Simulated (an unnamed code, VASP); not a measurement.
**One calculation of C, two programs**

```
C
1.0
     0.00000    1.76575    1.76575
     1.76575    0.00000    1.76575
     1.76575    1.76575    0.00000
C
2
Direct
  0.00000 0.00000 0.00000
  0.25000 0.25000 0.25000
```

Alike in both runs: task single point; functional LDA; k mesh 10 × 10 × 10; no spin polarisation.

```csv
,VASP,unnamed code
version,VASP 6.6.1,unnamed code
potentials or method,"VASP PAW LDA potentials, release 64 (C), cutoff 600 eV","scalar-relativistic, plane waves, PAW"
occupations,"gaussian, width 0.01 eV",fixed
valence electrons in the cell,8,8
```

VASP gave:

- gap on the k mesh at the Fermi level (eV): 4.20
- least direct gap on the mesh (eV): 5.63

What did the unnamed code give for the same quantities?

gap on the k mesh at the Fermi level (eV): 4.21; least direct gap on the mesh (eV): 5.62.

LDA's correlation is that of Perdew and Zunger in VASP and of Perdew and Wang (1992) in the unnamed code.

Time and hardware:

- unnamed code: 0.37 s of wall time on 4 threads of an Intel Xeon Platinum 8375C (Ice Lake), started by `dft run input.yaml --threads 4 --pin off --max-ram 10240MiB --backend cpu --events-out ev --progress --plain --runs-dir out`.

Each run was timed once on a shared host, so it is rough. A time includes anything else that the run computed. The unnamed code was a development build. These times show the scale of the cost.
